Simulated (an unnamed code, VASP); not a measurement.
# TaTi2 in VASP and in the unnamed code

```xyz
6
Lattice="8.1266 0.0000 0.0000 0.0000 4.7831 0.0000 0.0000 0.0000 2.7910" Properties=species:S:1:pos:R:3 pbc="T T T"
Ti    2.5724    4.7828    1.3955
Ti    6.6357    2.3919    0.0000
Ti    5.5543    0.0003    1.3955
Ti    1.4910    2.3912    0.0000
Ta    4.0633    2.3916    1.3955
Ta    0.0000    0.0000    0.0000
```

Alike in both runs: functional PBE; k mesh 4 × 4 × 6; occupations gaussian, width 0.1 eV; no spin polarisation.

The unnamed code relaxed the structure, and its values are those at the end. VASP's run is a single point on that final structure, the one shown.

|  | VASP | unnamed code |
| --- | --- | --- |
| version | VASP 6.6.1 | unnamed code |
| potentials or method | VASP PAW PBE potentials, release 64 (Ti_sv, Ta_pv) | scalar-relativistic, plane waves, PAW |
| plane-wave cutoff (eV) | 520 | 420 |
| valence electrons in the cell | 70 | 74 |

|  | VASP | unnamed code | unnamed code less VASP |
| --- | --- | --- | --- |
| gap on the k mesh at the Fermi level (eV) | none | none | - |
| pressure (GPa) | -0.1 | 0.1 | +0.14 |

A gap of «none» marks a metal or a gap that the smearing closes. With one functional, cell and mesh, what is left measures potentials, basis and numerics. VASP's potentials hold 70 valence electrons a cell and the unnamed code's 74, so a difference there can come from the potentials and not from the codes.

The k mesh is coarse, so the values compare programs but aren't converged. Neither program's run includes spin-orbit coupling.

Run times:

- unnamed code: 5.6 min of wall time on 1 thread of an Arm Neoverse V1, started by `dft run input.yaml --threads 1 --pin off --max-ram 2560MiB --backend cpu --events-out ev --progress --plain --runs-dir out`.

Each run was timed once on a host shared with other jobs, which can slow it. The unnamed code's time covers its whole relaxation, of 25 steps. The unnamed code was a development build.
